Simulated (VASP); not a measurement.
The system is Ga4AsP3.

```
Ga P As
1.0
    10.98773    0.00000    0.00000
     0.00000   10.98773    0.00000
     0.00000    0.00000   10.98773
Ga P As
32 24 8
Direct
  0.00020 0.00020 0.00209
  0.00087 0.99591 0.49930
  0.00110 0.49767 0.00066
  0.00120 0.49848 0.50109
  0.50363 0.99615 0.00057
  0.49841 0.00059 0.50185
  0.49919 0.50141 0.00009
  0.49955 0.50183 0.49988
  0.24833 0.25010 0.00092
  0.25408 0.25046 0.50343
  0.25000 0.74918 0.99663
  0.24835 0.74923 0.50090
  0.74944 0.25215 0.99699
  0.75211 0.24918 0.50097
  0.75121 0.75086 0.00089
  0.74865 0.74860 0.49939
  0.25112 0.99953 0.24752
  0.25250 0.99937 0.74767
  0.25531 0.50198 0.25379
  0.25115 0.49989 0.75007
  0.74692 0.99827 0.24878
  0.74791 0.99777 0.74730
  0.75108 0.50133 0.25111
  0.75036 0.49870 0.75018
  0.00337 0.25211 0.25317
  0.00209 0.24962 0.75203
  0.99898 0.74885 0.24769
  0.00170 0.75100 0.75182
  0.50142 0.25125 0.25166
  0.50031 0.24921 0.74911
  0.50144 0.75358 0.25500
  0.49802 0.75163 0.75094
  0.12463 0.12307 0.12623
  0.12693 0.12403 0.62345
  0.12739 0.62523 0.12701
  0.62545 0.12258 0.12475
  0.62265 0.12137 0.62563
  0.62343 0.62336 0.12657
  0.62630 0.62572 0.62362
  0.37605 0.37255 0.12348
  0.37789 0.37496 0.62317
  0.37414 0.87344 0.62646
  0.87486 0.37437 0.12377
  0.87544 0.87533 0.12803
  0.87536 0.87552 0.62551
  0.37373 0.12598 0.37688
  0.37479 0.12768 0.87634
  0.37555 0.62633 0.37488
  0.87276 0.12585 0.37437
  0.87455 0.62329 0.37789
  0.12736 0.37426 0.37377
  0.12548 0.87555 0.37542
  0.12463 0.87366 0.87282
  0.62716 0.37609 0.37654
  0.62744 0.87367 0.37586
  0.62733 0.87492 0.87236
  0.12557 0.62399 0.62729
  0.37564 0.87644 0.12330
  0.87046 0.37458 0.62596
  0.37677 0.62635 0.87728
  0.87384 0.12439 0.87732
  0.87490 0.62613 0.87788
  0.12421 0.37544 0.87355
  0.62508 0.37483 0.87494
```

| Item | Value |
| --- | --- |
| Program | VASP 6.6.1 |
| Task | relaxation of volume and atoms at fixed shape |
| Functional | PBEsol |
| Potentials or basis | VASP PAW PBE potentials, release 64 (Ga_d, P, As) |
| Cutoff | 600 eV |
| k mesh | 1 × 1 × 1, shifted |
| Occupations | fermi-dirac, width 0.05 eV |
| Spin | no spin polarisation |

At the start: pressure 0.5 GPa; volume 20.73 Å³/atom.

Problem. Where does the relaxation end?

Solution. Over 10 steps the energy falls by 14.7 meV/atom and the volume is 20.79 Å³/atom (+0.3 %); space group P1 (No. 1, to 0.1 Å) before and after.

The path:
```
step  energy change (eV)  largest force (eV/Å)  pressure (GPa)  volume (Å³)
   1              0.0000                1.2790            0.50      1326.55
   2             -0.7111                0.3602           -0.42      1339.13
   3             -0.7399                0.4016           -0.61      1342.26
   4             -0.8624                0.2590            0.20      1328.01
   5             -0.8697                0.2303            0.46      1323.42
   6             -0.9205                0.1339            0.04      1330.54
   7             -0.9234                0.1349           -0.09      1332.59
   8             -0.9344                0.0514           -0.02      1331.43
   9             -0.9352                0.0566            0.00      1331.00
  10             -0.9382                0.0268            0.02      1330.67
```

Final structure:
```
Ga P As
1.0
    10.99909    0.00000    0.00000
     0.00000   10.99909    0.00000
     0.00000    0.00000   10.99909
Ga P As
32 24 8
Direct
  0.00288 0.99649 0.00503
  0.00006 0.99946 0.49894
  0.00040 0.49910 0.00785
  0.00050 0.49920 0.49246
  0.50400 0.00313 0.99611
  0.49896 0.99950 0.49916
  0.49987 0.50035 0.00875
  0.50112 0.49982 0.49919
  0.25414 0.24553 0.00475
  0.25106 0.24976 0.49937
  0.24336 0.75016 0.00006
  0.25335 0.75374 0.49658
  0.75125 0.25012 0.00687
  0.74568 0.24515 0.49601
  0.74624 0.75389 0.00513
  0.75160 0.74975 0.49897
  0.24782 0.00371 0.25393
  0.25109 0.99988 0.75004
  0.25202 0.49990 0.25136
  0.25527 0.49625 0.74660
  0.75046 0.99957 0.25081
  0.74716 0.99653 0.74569
  0.75077 0.49989 0.25160
  0.74696 0.50386 0.74746
  0.00076 0.24981 0.25160
  0.00352 0.24471 0.74703
  0.99966 0.74951 0.25128
  0.99990 0.75729 0.75050
  0.50030 0.24965 0.25172
  0.49697 0.24581 0.74664
  0.50374 0.74799 0.25462
  0.50287 0.75406 0.74674
  0.12484 0.12488 0.12759
  0.12772 0.12235 0.62239
  0.12518 0.62467 0.12886
  0.62522 0.12479 0.12715
  0.62281 0.12232 0.62319
  0.62632 0.62506 0.12926
  0.62448 0.62740 0.62211
  0.37543 0.37344 0.12867
  0.37739 0.37290 0.62173
  0.37554 0.87661 0.62427
  0.87550 0.37464 0.12986
  0.87521 0.87451 0.12794
  0.87475 0.87567 0.62266
  0.37550 0.12577 0.37606
  0.37514 0.12403 0.87442
  0.37655 0.62464 0.37582
  0.87541 0.12401 0.37435
  0.87466 0.62532 0.37372
  0.12740 0.37390 0.37351
  0.12444 0.87561 0.37451
  0.12523 0.87771 0.87529
  0.62487 0.37495 0.37424
  0.62658 0.87539 0.37675
  0.62584 0.87551 0.87404
  0.12567 0.62624 0.62318
  0.37570 0.87601 0.12568
  0.87404 0.37310 0.62187
  0.37676 0.62614 0.87573
  0.87467 0.12129 0.87631
  0.87476 0.62772 0.87825
  0.12745 0.37276 0.87721
  0.62296 0.37415 0.87636
```

Caveat: the k points lie up to 0.57 Å⁻¹ apart in the final cell; the PAW data sets were made with another functional, which shifts forces and pressure a little.

Run time: the PBEsol cell relaxation behind this (64 atoms in its input) took 22 min of wall time on one NVIDIA H100 GPU, with one MPI rank of AMD EPYC 7R13 (Zen 3). The command was `mpirun -np 1 vasp_std > vasp.out`. The host and GPU were shared with other jobs.
